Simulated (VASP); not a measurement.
Write the native input for VASP 6.6.1 that does the following.

```
Task                   : single point
Functional             : r2SCAN
Dispersion             : rVV10
Potentials or basis    : VASP PAW PBE potentials, release 64 (C, Cl, F)
Cutoff                 : 520 eV
k mesh                 : 6 × 6 × 4
Occupations            : fermi-dirac, width 0.03 eV
Spin                   : no spin polarisation
Dipole correction      : no
Further INCAR settings : ALGO = Normal; EDIFF = 1e-07; NBANDS = 24
```

The system is CCl2F2.

```xyz
5
Lattice="3.9146 -2.3489 -0.8456 3.9146 2.3489 -0.8456 -1.8452 0.0000 5.7959" Properties=species:S:1:pos:R:3 pbc="T T T"
C     3.9146   -1.9772   -0.8456
Cl    1.7403    1.7287    3.5259
Cl    4.2436    1.7287    0.5789
F     1.0193   -1.1926    5.1893
F     4.9646   -1.1926   -1.0845
```

These files were run (other wordings do the same):

POSCAR

```
CCl2F2
1.0
    3.9145640809     -2.3489006975     -0.8455798134
    3.9145640809      2.3489006975     -0.8455798134
   -1.8452277829      0.0000000000      5.7959409105
C Cl F
1 2 2
Direct
    0.9208772257      0.0791227743      0.0000000000
    0.0246725288      0.7606501668      0.7229076443
    0.2393498332      0.9753274712      0.2770923557
    0.6202683443      0.1125529321      1.0022501389
    0.8874470679      0.3797316557     -0.0022501389
```

INCAR.step1

```
ALGO = Normal
EDIFF = 1E-4
ENCUT = 520
GGA = PE
ISMEAR = -1
LASPH = T
LCHARG = F
LREAL = F
LWAVE = T
NBANDS = 24
NELM = 80
PREC = Accurate
SIGMA = 0.03
```

INCAR.step2

```
ALGO = Normal
BPARAM = 11.95
CPARAM = 0.0093
EDIFF = 1E-7
ENCUT = 520
ISIF = 2
ISMEAR = -1
ISTART = 1
IVDW_NL = 2
LASPH = T
LCHARG = F
LMIXTAU = T
LREAL = F
LUSE_VDW = T
LWAVE = F
METAGGA = R2SCAN
NBANDS = 24
NELM = 80
PREC = Accurate
SIGMA = 0.03
```

KPOINTS

```
k-points
0
Gamma
  6 6 4
```

Potentials or basis: VASP PAW PBE potentials, release 64 (C, Cl, F).

Command:

```console
$ cat potpaw_PBE.64/C/POTCAR potpaw_PBE.64/Cl/POTCAR potpaw_PBE.64/F/POTCAR > POTCAR
$ cp INCAR.step1 INCAR
$ mpirun -np 1 vasp_std > vasp.out
$ cp INCAR.step2 INCAR
$ mpirun -np 1 vasp_std > vasp.out
```

Results of the run:

```
Pressure               : 0.4 GPa
Largest force          : 0.836 eV/Å
Band gap on the k mesh : 6.22 eV (least direct gap 6.22 eV)
```

Caveat: the PAW data sets were made with another functional, which shifts forces and pressure a little.

Run time: 3.5 min on 1 thread of Intel(R) Xeon(R) 6975P-C (Granite Rapids), on a shared host, peak memory 0.52 GiB.
